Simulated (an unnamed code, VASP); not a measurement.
Two plane-wave programs on F

```
CELL_PARAMETERS angstrom
2.80759 -1.65745 0.15976
2.80759 1.65745 0.15976
-1.83196 0.00000 3.48973
ATOMIC_POSITIONS crystal
F 0.07945 0.07945 0.19400
F 0.92055 0.92055 0.80600
```

Alike in both runs: functional PBE; dispersion D3(BJ); k mesh 8 × 8 × 6; occupations gaussian, width 0.1 eV; no spin polarisation.

The unnamed code relaxed the structure, and its values are those at the end. VASP's run is a single point on that final structure, the one shown.

```csv
,VASP,unnamed code
version,VASP 6.6.1,unnamed code
potentials or method,"VASP PAW PBE potentials, release 64 (F)","scalar-relativistic, plane waves, PAW"
plane-wave cutoff (eV),520,420
valence electrons in the cell,14,14
```

The unnamed code gave:

```
gap on the k mesh at the Fermi level (eV) : 2.72
least direct gap on the mesh (eV)         : 2.72
pressure (GPa)                            : 0.2
rms of the force components (eV/Å)        : 0.011
```

Task: Which values does VASP return?

Result: gap on the k mesh at the Fermi level (eV): 2.66; least direct gap on the mesh (eV): 2.66; pressure (GPa): 0.5; rms of the force components (eV/Å): 0.206.

How long it took:

|  | unnamed code | VASP |
| --- | --- | --- |
| wall time | 8.5 s | not given |
| run on | 1 thread | 1 core |
| processor | Intel Xeon 6975P-C (Granite Rapids) | Intel Xeon Platinum 8259CL (Skylake/Cascade Lake) |
| launch command | `dft run input.yaml --threads 1 --pin off --max-ram 2560MiB --backend cpu --events-out ev --progress --plain --runs-dir out` | `mpirun -np 1 vasp_std > vasp.out` |

Each run was timed once on a shared host, so it is rough. The unnamed code's time covers its whole relaxation, of 6 steps. The unnamed code was a development build.
